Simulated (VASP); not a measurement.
Here is a VASP 6.6.1 calculation.

INCAR

```
PREC     = Accurate       # precision mode
ENCUT    = 400            # plane-wave cutoff, eV
EDIFF    = 1E-6           # SCF threshold, eV
ISMEAR   = -1             # smearing method
SIGMA    = 0.01           # smearing width, eV
LREAL    = Auto         
LASPH    = True           # aspherical terms in the spheres
NELM     = 200            # most SCF steps
ALGO     = Normal         # electronic algorithm
ISIF     = 2              # what is computed and relaxed
LWAVE    = False          # write WAVECAR
LCHARG   = False          # write CHGCAR
ISPIN    = 2              # spin polarisation
MAGMOM   = 0.01 0 0 0 0.01 0.01 0.01 0 0.01 0.01 0 0 0 0 0.01 0.01 0.02 0.01 0.01 0.06 0.15 0.02 0.02 0.02 0.05 0.05 0.02 0.01 0.02 0.02 0.01 # initial moments
LORBIT   = 11             # projections on sites
NUPDOWN  = 1.0            # fixed moment
NBANDS   = 164            # bands
GGA_COMPAT= False
```

The input KPOINTS:

```
Automatic mesh
0
Gamma
  1 1 1
  0.25 0.25 0.25
```

File POSCAR:

```
NaGa15As15
1.0
   -5.6649742041      5.6649742041     -5.6649742041
    5.6649742041      5.6649742041      5.6649742041
    5.6649742041     -5.6649742041     -5.6649742041
Ga Na As
15 1 15
Direct
    0.0081564318      0.0021977968      0.0018503029
   -0.0054110960      0.2493383897      0.7333260449
   -0.0011527660      0.4889226135      0.5042882369
    0.0125393399      0.7521612147      0.2611569019
    0.2517536846     -0.0041807350      0.7401900019
    0.2554495791      0.4966362149      0.2495949187
    0.2520703496      0.7491980262      0.0000191816
    0.4951109053     -0.0014167383      0.5017977793
    0.5027190898      0.2492683926      0.2508506848
    0.5060373033      0.5041415277     -0.0056626084
    0.5103988795      0.7468559123      0.7595157261
    0.7611253742      0.0114694208      0.2664362870
    0.7544313929      0.2494213928      0.0021260449
    0.7458649206      0.5003509550      0.7529063116
    0.7523224752      0.7497248312      0.5001226958
    0.1466223663      0.2503064352      0.4937200105
    0.0040148092      0.0021214129      0.7454953107
    0.0048572250      0.4941224236      0.2541692067
    0.0019178406      0.7481995874      0.0020055123
    0.2519888356      0.0135331901      0.4968351358
    0.2563079689      0.2489163961      0.2515163776
    0.2514411563      0.4965056247     -0.0071955898
    0.2550659697      0.7460365842      0.7497125132
    0.5047082163     -0.0000161652      0.2533428541
    0.5019024808      0.2496592973     -0.0032883079
    0.4876000908      0.4849229795      0.7329221250
    0.5031860013      0.7504555523      0.5036378277
    0.7604778957      0.0050526174      0.0100033206
    0.7509265196      0.2493807492      0.7484545877
    0.7534832643      0.4986692016      0.5027794657
    0.7585584175      0.7532014830      0.2533729022
```

Potentials or basis: VASP PAW LDA potentials, release 64 (Ga_d, Na_pv, As).

Run with:

```sh
$ cat potpaw_LDA.64/Ga_d/POTCAR potpaw_LDA.64/Na_pv/POTCAR potpaw_LDA.64/As/POTCAR > POTCAR
$ mpirun -np 1 vasp_std > vasp.out
```

Q: Predict the largest force.

A: 0.235 eV/Å.

Q: Estimate the pressure.

A: -2.8 GPa.

Stress tensor (GPa, compression positive):
```
-2.56 -0.04  0.62
-0.04 -2.62 -0.69
 0.62 -0.69 -3.23
```

Caveat: the k points lie up to 0.78 Å⁻¹ apart; the total moment is fixed, so each spin has its own Fermi level and the state may be an excited one.

The LDA single point behind this (31 atoms in its input) took 13 min of wall time on one MPI rank of Intel Xeon 8259CL. The host was shared, so the time is rough.
